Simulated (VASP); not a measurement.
## ZnB15P15 (a cell with a defect): single point with LDA

ZnB15P15 (a cell with a defect):

```
B Zn P
1.0
    -4.54810    4.54810   -4.54810
     4.54810    4.54810    4.54810
     4.54810   -4.54810   -4.54810
B Zn P
15 1 15
Direct
  0.00518 0.00279 0.00074
  0.00529 0.25133 0.75260
  0.00655 0.49609 0.50947
  0.00679 0.75964 0.24559
  0.25458 0.99772 0.74713
  0.25439 0.24495 0.50206
  0.25453 0.75282 0.99448
  0.50364 0.99839 0.49578
  0.50204 0.25252 0.25038
  0.50225 0.50099 0.00197
  0.50334 0.74606 0.74730
  0.75461 0.99908 0.24988
  0.73286 0.23043 0.97993
  0.75474 0.50050 0.74863
  0.75476 0.74574 0.49512
  0.09910 0.49697 0.24640
  0.00975 0.00585 0.75532
  0.00784 0.24887 0.50030
  0.00787 0.75079 0.99831
  0.25675 0.99541 0.50039
  0.25540 0.25107 0.25983
  0.25587 0.51075 0.00027
  0.25669 0.75100 0.74472
  0.50520 0.00170 0.24867
  0.50662 0.25515 0.00457
  0.50518 0.49921 0.75088
  0.52797 0.76900 0.51808
  0.75906 0.00241 0.00388
  0.75915 0.25463 0.75196
  0.75849 0.49963 0.49701
  0.75873 0.74767 0.24904
```

```
Program                : VASP 6.6.1
Task                   : single point
Functional             : LDA
Potentials or basis    : VASP PAW LDA potentials, release 64 (B, Zn, P)
Cutoff                 : 420 eV
k mesh                 : 1 × 1 × 1, shifted
Occupations            : fermi-dirac, width 0.01 eV
Spin                   : no spin polarisation
Dipole correction      : no
Charge                 : 2
Further INCAR settings : LREAL = Auto; ALGO = Normal; EDIFF = 1e-06; NBANDS = 87; NELECT = 130.0
```

* Largest force: 0.086 eV/Å

Forces in eV/Å, atoms in the order of the input:
```
B    0.008 -0.001  0.019
B    0.008 -0.016  0.001
B   -0.002 -0.010 -0.040
B   -0.002  0.043  0.012
B   -0.025 -0.011  0.011
B   -0.004  0.005  0.022
B   -0.002 -0.022 -0.004
B   -0.005 -0.009  0.001
B    0.003  0.004  0.014
B    0.002 -0.014 -0.003
B   -0.001  0.001  0.008
B   -0.006  0.007  0.013
B   -0.047 -0.012  0.012
B   -0.006 -0.014 -0.005
B    0.007 -0.017  0.019
Zn  -0.019 -0.015  0.010
P    0.015  0.011 -0.012
P    0.008  0.020  0.005
P    0.011 -0.007 -0.020
P   -0.006  0.003 -0.012
P   -0.013 -0.074 -0.030
P   -0.015  0.027  0.071
P   -0.005  0.013 -0.004
P    0.007 -0.002 -0.013
P    0.001  0.017 -0.016
P    0.007  0.014  0.005
P    0.075  0.028 -0.032
P    0.001  0.011 -0.003
P    0.006  0.002 -0.014
P   -0.002  0.008 -0.007
P    0.001  0.009 -0.008
```

Levels at points of the mesh, in eV from the Fermi level:
```tsv
k point	band 62	band 63	band 64	band 65	band 66	band 67	band 68	band 69
(0.25, 0.25, 0.25)	-0.97	-0.90	-0.74	-0.07	0.07	1.28	1.36	2.77
```

Run time: 88 s on 1 thread of Intel(R) Xeon(R) Processor (Emerald Rapids), on a shared host, peak memory 0.3 GiB.

Caveat: the k points lie up to 0.98 Å⁻¹ apart, too coarse for converged energies, forces and pressures; the cell carries a net charge on a neutralising background, which shifts energy and pressure; the cell is charged against a uniform background, so pressure and absolute levels hang on convention.
